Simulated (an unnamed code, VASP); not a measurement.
**One calculation of Mg, two programs**

```
CELL_PARAMETERS angstrom
-1.77276 1.77276 1.77276
1.77276 -1.77276 1.77276
1.77276 1.77276 -1.77276
ATOMIC_POSITIONS crystal
Mg 0.00000 0.00000 0.00000
```

Alike in both runs: task single point; functional PBEsol; k mesh 8 × 8 × 8; occupations gaussian, width 0.1 eV; no spin polarisation.

```csv
,VASP,unnamed code
version,VASP 6.6.1,unnamed code
potentials or method,"VASP PAW PBE potentials, release 64 (Mg)","scalar-relativistic, plane waves, PAW"
plane-wave cutoff (eV),520,420
valence electrons in the cell,2,10
```

The unnamed code gave:

| Property | Result |
| --- | --- |
| gap on the k mesh at the Fermi level (eV) | none |
| pressure (GPa) | 0.2 |

Task: Estimate VASP's values.

Result: gap on the k mesh at the Fermi level (eV): none; pressure (GPa): 0.1.

VASP's potentials were made for PBE, not for PBEsol. A gap of «none» marks a metal or a gap that the smearing closes. VASP's potentials hold 2 valence electrons a cell and the unnamed code's 10, so a difference there can come from the potentials and not from the codes.

Time and hardware:

- unnamed code: 0.9 s of wall time on 1 thread of an Arm Neoverse V1, started by `dft run input.yaml --threads 1 --pin off --max-ram 3072MiB --backend cpu --events-out ev --progress --plain --runs-dir out`.

Each time is that of a single run on a shared host, so it is rough. A time includes anything else that the run computed. The unnamed code was a development build.
